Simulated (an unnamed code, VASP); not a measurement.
**Ca: VASP beside the unnamed code**

Contents of INCAR:

```
SYSTEM = Ca
  PREC = Accurate
  ENCUT = 520
  EDIFF = 1E-6
  ISMEAR = -1
  SIGMA = 0.1
  LREAL = .FALSE.
  LASPH = .TRUE.
  NELM = 60
  ALGO = Normal
  ISIF = 2
  LWAVE = .FALSE.
  LCHARG = .FALSE.
  GGA = PE
  NBANDS = 17
```

Contents of KPOINTS:

```
Automatic mesh
0
G
  11 11 6
  0 0 0
```

The input POSCAR:

```
Ca
1.0
    3.7430918928      0.0000000000      0.0000000000
   -1.8715459464      3.2416126679      0.0000000000
    0.0000000000      0.0000000000      6.1535861235
Ca
2
Direct
    0.3333333333      0.6666666667      0.2500000000
    0.6666666667      0.3333333333      0.7500000000
```

Input for the unnamed code:

```yaml
crystal:
  lattice:
    - [3.7430918928, 0.0, 0.0]
    - [-1.8715459464, 3.2416126679, 0.0]
    - [0.0, 0.0, 6.1535861235]
  atoms:
    - { symbol: Ca, position: [0.3333333333, 0.6666666667, 0.25] }
    - { symbol: Ca, position: [0.6666666667, 0.3333333333, 0.75] }
hamiltonian:
  xc: pbe
  pseudopotentials:
    kind: paw
    paw:
      Ca: "pseudopotentials/Ca.paw"
basis:
  ecutwfc: 420
  fft_grid_basis: typed
kpoints:
  mp_grid: { grid: [11, 11, 6], shift: [0, 0, 0] }
magnetization:
  spin_polarized: false
scf:
  occupations: { method: fermi_dirac, width: 0.1 }
  lower_state_search: "off"
output:
  stress: true
```

Alike in both runs: task single point; functional PBE; k mesh 11 × 11 × 6; occupations fermi-dirac, width 0.1 eV; no spin polarisation.

```csv
,VASP,unnamed code
version,VASP 6.6.1,unnamed code
potentials or method,"VASP PAW PBE potentials, release 64 (Ca_sv)","plane waves (420 eV) with PAW, scalar-relativistic"
plane-wave cutoff (eV),520,420
valence electrons in the cell,20,20
```

```csv
,VASP,unnamed code,unnamed code less VASP
pressure (GPa),2.8,2.7,-0.02
"traceless stress, the component that is largest in VASP (GPa)",0.11,0.11,-0.002
```

Run times:

- unnamed code: 4.4 s of wall time on 1 thread of an Intel Xeon Platinum 8259CL (Skylake/Cascade Lake), started by `dft run input.yaml --threads 1 --pin off --max-ram 3584MiB --backend cpu --events-out ev --progress --plain --runs-dir out`.

Each run was timed once on a host shared with other jobs, which can slow it. A run may also have computed things that aren't shown. The unnamed code was a development build.
